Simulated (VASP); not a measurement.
# Se (P3_221) in VASP: single point with PBEsol

Aim: the single point of Se with PBEsol.

Everything below comes from runs of VASP 6.6.1. Logs are shortened: lines on timing, memory, paths and dates and some standing lists are left out, and cuts for length are marked.

### Step 1. The cell of the first run

Symmetry: P3_221, No. 154, trigonal system. The conventional cell has a = 4.355 Å, b = 4.355 Å, c = 4.949 Å, α = 90.00°, β = 90.00°, γ = 120.00°. Within 3.1 Å of Se (site symmetry 2) lie 2 Se at 2.32 Å.

### Step 2. Single point, PBEsol

INCAR

```
PREC = Accurate
ENCUT = 500
EDIFF = 1E-6
ISMEAR = 0
SIGMA = 0.01
LREAL = False
LASPH = True
NELM = 120
ALGO = Normal
ISIF = 2
LWAVE = False
LCHARG = True
GGA = PS
LELF = True
LVHAR = True
NBANDS = 16
GGA_COMPAT = False
```

KPOINTS

```
regular mesh
0
Gamma
  5 5 4
```

POSCAR

```
Se
1.0
    4.3551700000      0.0000000000      0.0000000000
   -2.1775850000      3.7716880000      0.0000000000
    0.0000000000      0.0000000000      4.9494500000
Se
3
Direct
    0.2170000000      0.0000000000      0.1666666667
    0.0000000000      0.2170000000      0.8333333333
    0.7830000000      0.7830000000      0.5000000000
```

Potentials or basis: VASP PAW PBE potentials, release 64 (Se).

Started as:

```console
> cat potpaw_PBE.64/Se/POTCAR > POTCAR
> mpirun -np 1 vasp_std > vasp.out
```

OUTCAR:

```text
PREC = Accurate
   ENCUT = 500
   EDIFF = 1E-6
   ISMEAR = 0
   LREAL = False
   LASPH = True
   NELM = 120
   ISIF = 2
   GGA = PS

 ion  position               nearest neighbor table
   1  0.217  0.000  0.167-   3 2.32   2 2.32
   2  0.000  0.217  0.833-   1 2.32   3 2.32
   3  0.783  0.783  0.500-   1 2.32   2 2.32

  LATTYP: Found a hexagonal cell.
 ALAT       =     4.3551700000
 C/A-ratio  =     1.1364539157

  Lattice vectors:

 A1 = (   4.3551700000,   0.0000000000,   0.0000000000)
 A2 = (  -2.1775850000,   3.7716880000,   0.0000000000)
 A3 = (   0.0000000000,   0.0000000000,   4.9494500000)

Analysis of symmetry for initial positions (statically):
=====================================================================
 Subroutine PRICEL returns:
 Original cell was already a primitive cell.

 Routine SETGRP: Setting up the symmetry group for a
 hexagonal supercell.

 Subroutine GETGRP returns: Found  6 space group operations
 (whereof  2 operations were pure point group operations)
 out of a pool of 24 trial point group operations.

The static configuration has the point symmetry C_2 .
 The point group associated with its full space group is D_3 .

Analysis of symmetry for dynamics (positions and initial velocities):
=====================================================================
 Subroutine PRICEL returns:
 Original cell was already a primitive cell.

 Routine SETGRP: Setting up the symmetry group for a
 hexagonal supercell.

 Subroutine GETGRP returns: Found  6 space group operations
 (whereof  2 operations were pure point group operations)
 out of a pool of 24 trial point group operations.

The dynamic configuration has the point symmetry C_2 .
 The point group associated with its full space group is D_3 .

 Subroutine INISYM returns: Found  6 space group operations
 (whereof  2 operations are pure point group operations),
 and found     1 'primitive' translations

----------------------------------------------------------------------------------------

                                     Primitive cell

  volume of cell :      81.3014

  direct lattice vectors                    reciprocal lattice vectors
     4.355170000  0.000000000  0.000000000     0.229612162  0.132566639  0.000000000
    -2.177585000  3.771688000  0.000000000     0.000000000  0.265133277  0.000000000
     0.000000000  0.000000000  4.949450000     0.000000000  0.000000000  0.202042651

  length of vectors
[... 77 lines left out ...]
   LREAL  =      F    real-space projection
   EDIFFG = 0.1E-04   stopping-criterion for IOM
   NSW    =      0    number of steps for IOM
   IBRION =     -1    ionic relax: 0-MD 1-quasi-New 2-CG
   NFREE  =      0    steps in history (QN), initial steepest desc. (CG)
   ISIF   =      2    stress and relaxation
   ISYM   =      2    0-nonsym 1-usesym 2-fastsym
   POTIM  = 0.5000    time-step for ionic-motion
   TEBEG  =    0.0;   TEEND  =   0.0 temperature during run
   PSTRESS=    0.0 pullay stress
   NELECT =      18.0000    total number of electrons
   NUPDOWN=      -1.0000    fix difference up-down
   EMIN   =  10.00;   EMAX   =-10.00  energy-range for DOS
   EFERMI =   0.00;   METHOD = LEGACY
   ISMEAR =     0;   SIGMA  =   0.01  broadening in eV -4-tet -1-fermi 0-gaus
   EFERMI_NEDOS =   21; number of points for ismear=-14 and -15
   IALGO  =     38    algorithm
   IMIX   =      4    mixing-type and parameters
     AMIX     =   0.40;   BMIX     =  1.00
     AMIX_MAG =   1.60;   BMIX_MAG =  1.00
  volume/ion in A,a.u.               =      27.10       182.88
  Fermi-wavevector in a.u.,A,eV,Ry     =   0.990375  1.871538 13.345178  0.980843
  Thomas-Fermi vector in A             =   2.122041
   LORBIT       =      0    0 simple, 1 ext, 2 COOP (PROOUT), +10 PAW based schemes
   GGA     = PS    functional components
   LHFCALC =     F    Hartree Fock is set to
   AEXX    =    0.0000 exact exchange contribution
   IVDW    =     0    specifies the selected vdW correction
   LEPSILON=     F    determine dielectric tensor
   LRPA    =     F    only Hartree local field effects (RPA)
 non-spin polarized calculation
 Gauss-broadening in eV      SIGMA  =   0.01
  energy-cutoff  :      500.00
  volume of cell :       81.30
 maximum number of plane-waves:      2081
 NGX is ok and might be reduce to    32

 number of electron      17.9999998 magnetization

 Free energy of the ion-electron system (eV)
  ---------------------------------------------------
  ext. energy  EPLUGINS =         0.00000000
  ---------------------------------------------------
  free energy    TOTEN  =       -11.40437872 eV

  energy without entropy =      -11.40437872  energy(sigma->0) =      -11.40437872

 E-fermi :   2.7063     XC(G=0):  -9.0269

 val. band max:        2.6374528133   @ k =   0.4000   0.2000   0.5000
 cond. band min:       3.8502577227   @ k =   0.4000   0.2000   0.5000
 fundamental gap:      1.2128049095
 Fermi energy:         2.7062808998

 k-point     1 :       0.0000    0.0000    0.0000
  band No.  band energies     occupation
      1     -13.5221      2.00000
      2      -9.1993      2.00000
      3      -9.1993      2.00000
      4      -1.3554      2.00000
      5      -1.3554      2.00000
      6      -1.1667      2.00000
[... 300 lines left out ...]
      3      -7.7779      2.00000
      4      -3.4242      2.00000
      5      -2.2836      2.00000
      6      -2.1909      2.00000
[... 8 lines left out ...]
     15      11.2004      0.00000
     16      11.4565      0.00000

------------------------ aborting loop because EDIFF is reached ----------------------------------------

  FORCE on cell =-STRESS in cart. coord.  units (eV):
  Direction    XX          YY          ZZ          XY          YZ          ZX
  --------------------------------------------------------------------------------------
  -------------------------------------------------------------------------------------
  Total        1.1651284      1.1651285      2.4514832      0.0000000      0.0000000      0.0000000
  in kB       22.9607750     22.9607768     48.3105174      0.0000000      0.0000000      0.0000000
  external PRESSURE =      31.4106898 kB  Pullay stress =       0.0000000 kB

 VOLUME and BASIS-vectors are now :
 -----------------------------------------------------------------------------
  energy-cutoff  :      500.00
  volume of cell :       81.30
      direct lattice vectors                 reciprocal lattice vectors
     4.355170000  0.000000000  0.000000000     0.229612162  0.132566639  0.000000000
    -2.177585000  3.771688000  0.000000000     0.000000000  0.265133277  0.000000000
     0.000000000  0.000000000  4.949450000     0.000000000  0.000000000  0.202042651

 POSITION                                       TOTAL-FORCE (eV/Angst)
 -----------------------------------------------------------------------------------
      0.94507      0.00000      0.82491         1.071838      0.000000     -0.000000
     -0.47254      0.81846      4.12454        -0.535919      0.928239     -0.000000
      1.70505      2.95323      2.47472        -0.535919     -0.928239      0.000000
 -----------------------------------------------------------------------------------
    total drift:                               -0.000000     -0.000000      0.000000

  FREE ENERGIE OF THE ION-ELECTRON SYSTEM (eV)
  ---------------------------------------------------
  free  energy   TOTEN  =       -11.4043787175 eV

  energy  without entropy=      -11.4043787175  energy(sigma->0) =      -11.40437872
```

It took 27 s on 1 thread of Intel Xeon 8481C, shared host; peak memory 0.19 GiB.

What came out:

```yaml
Free_energy: -11.4044 eV
Pressure: 3.1 GPa
Largest_force: 1.072 eV/Å
Band_gap_on_the_k_mesh: 1.21 eV
```

Forces on the atoms (eV/Å):
```
Se   1.072  0.000  0.000
Se  -0.536  0.928  0.000
Se  -0.536 -0.928  0.000
```

Stress tensor (GPa, compression positive):
```
2.30 0.00 0.00
0.00 2.30 0.00
0.00 0.00 4.83
```

Levels at points of the mesh, in eV from the valence-band top:
```csv
k point,band 6,band 7,band 8,band 9,band 10,band 11,band 12,band 13
"(0.00, 0.00, 0.00)",-3.80,-2.19,-2.19,-0.39,2.03,2.03,2.42,5.83
"(0.00, 0.00, 0.50)",-3.49,-1.58,-1.58,-1.20,1.26,1.36,1.36,6.02
```

Caveat: the cell stands under pressure; the PAW data sets were made with another functional, which shifts forces and pressure a little.
